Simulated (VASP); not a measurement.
Wanted: the native input for a VASP 6.6.1 run.

```
Task                   : single point
Functional             : PBEsol
Potentials or basis    : VASP PAW PBE potentials, release 64 (Ta_pv, N)
Cutoff                 : 600 eV
k mesh                 : 1 × 1 × 1
Occupations            : fermi-dirac, width 0.01 eV
Spin                   : no spin polarisation
Dipole correction      : no
Further INCAR settings : LREAL = Auto; ALGO = Normal; EDIFF = 1e-06; NBANDS = 138
```

The structure of Ta3N5 lies in POSCAR:

```
Ta3N5
1.0
    1.9387053200     -5.1062032500      0.0000000000
    3.8774106500     10.2124065000      0.0000000000
    0.0000000000      0.0000000000     10.2351147900
Ta N
12 20
Direct
    0.1914423833      0.3969174583      0.2499471401
    0.8680581217      0.0674499767      0.4392958224
    0.1319418783      0.4325500233      0.5607041776
    0.1305498079      0.4319203840      0.9394870129
    0.8085576167      0.1030825417      0.7500528599
    0.8694501921      0.0680796160      0.0605129871
    0.1914423833      0.8969174583      0.2499471401
    0.8680581217      0.5674499767      0.4392958224
    0.1319418783      0.9325500233      0.5607041776
    0.1305498079      0.9319203840      0.9394870129
    0.8085576167      0.6030825417      0.7500528599
    0.8694501921      0.5680796160      0.0605129871
    0.0428748672      0.4739628980      0.3802227014
    0.6933517639      0.1542165603      0.5726990739
    0.3066482361      0.3457834397      0.4273009261
    0.6918391838      0.1535142461      0.9271753301
    0.2357349671      0.3842189512      0.7499955228
    0.3081608162      0.3464857539      0.0728246699
    0.0437265839      0.4746997354      0.1202571211
    0.9562734161      0.0253002646      0.8797428789
    0.7642650329      0.1157810488      0.2500044772
    0.9571251328      0.0260371020      0.6197772986
    0.0428748672      0.9739628980      0.3802227014
    0.6933517639      0.6542165603      0.5726990739
    0.3066482361      0.8457834397      0.4273009261
    0.6918391838      0.6535142461      0.9271753301
    0.2357349671      0.8842189512      0.7499955228
    0.3081608162      0.8464857539      0.0728246699
    0.0437265839      0.9746997354      0.1202571211
    0.9562734161      0.5253002646      0.8797428789
    0.7642650329      0.6157810488      0.2500044772
    0.9571251328      0.5260371020      0.6197772986
```

These files were run (other wordings do the same):

INCAR

```
SYSTEM = Ta3N5
  PREC = Accurate
  ENCUT = 600
  EDIFF = 1E-6
  ISMEAR = -1
  SIGMA = 0.01
  LREAL = Auto
  LASPH = .TRUE.
  NELM = 120
  ALGO = Normal
  ISIF = 2
  LWAVE = .FALSE.
  LCHARG = .TRUE.
  GGA = PS
  LELF = .TRUE.
  LVHAR = .TRUE.
  NBANDS = 138
  GGA_COMPAT = .FALSE.
```

KPOINTS

```
regular mesh
0
G
  1 1 1
  0 0 0
```

Potentials or basis: VASP PAW PBE potentials, release 64 (Ta_pv, N).

Command:

```console
$ cat potpaw_PBE.64/Ta_pv/POTCAR potpaw_PBE.64/N/POTCAR > POTCAR
$ mpirun -np 1 vasp_gam > vasp.out
```

Results of the run:

The pressure is 1.3 GPa and the largest force is 1.074 eV/Å. The band gap on the k mesh is 1.31 eV.

Caveat: the k points lie up to 1.23 Å⁻¹ apart, too coarse for converged energies, forces and pressures; the PAW data sets were made with another functional, which shifts forces and pressure a little; spin-orbit coupling is left out, which moves the levels of the heavy elements.

It took 4.5 min on 1 thread of Intel(R) Xeon(R) Processor (Emerald Rapids), with other jobs on the host, peak memory 0.7 GiB.
